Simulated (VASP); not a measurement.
A run of VASP 6.6.1 is set up as follows.

File INCAR:

```
SYSTEM = HfO2
  ALGO = Normal
  EDIFF = 1E-6
  ENCUT = 600
  GGA_COMPAT = .False.
  ISIF = 2
  ISMEAR = 0
  LASPH = .True.
  LCHARG = .True.
  LELF = .True.
  LREAL = .False.
  LVHAR = .True.
  LWAVE = .False.
  NBANDS = 31
  NELM = 120
  PREC = Accurate
  SIGMA = 0.02
```

The input KPOINTS:

```
k-points
0
Gamma
  6 6 6
  0 0 0
```

The input POSCAR:

```
HfO2
1.0
    3.5370886475      0.0000000000      0.0000000000
    0.0000000000      3.5370886475      0.0000000000
    0.0000000000      0.0000000000      5.1022703006
Hf O
2 4
Direct
    0.5000000000      0.5000000000      0.5000000000
    0.0000000000      0.0000000000      0.0000000000
    0.0000000000      0.5000000000      0.7037047935
    0.5000000000      0.0000000000      0.7962952065
    0.5000000000      0.0000000000      0.2962952065
    0.0000000000      0.5000000000      0.2037047935
```

Potentials or basis: VASP PAW LDA potentials, release 64 (Hf_pv, O).

Run with:

```sh
$ cat potpaw_LDA.64/Hf_pv/POTCAR potpaw_LDA.64/O/POTCAR > POTCAR
$ mpirun -np 1 vasp_std > vasp.out
```

Q: What does it give for the pressure?

A: -3.1 GPa.

Q: Predict the largest force.

A: 0.015 eV/Å.

Q: Predict the band gap on the k mesh.

A: 4.52 eV (least direct gap 4.63 eV).

Forces on the atoms (eV/Å):
```
Hf   0.000  0.000  0.000
Hf   0.000  0.000  0.000
O    0.000  0.000 -0.015
O    0.000  0.000  0.015
O    0.000  0.000  0.015
O    0.000  0.000 -0.015
```

Caveat: the cell stands under tension; spin-orbit coupling is left out, which moves the levels of the heavy elements. A k mesh can miss the band edges.

Cost: the LDA single point behind this (6 atoms in its input) took 72 s of wall time on one MPI rank of AMD EPYC (Zen 3). The host was shared with other jobs.
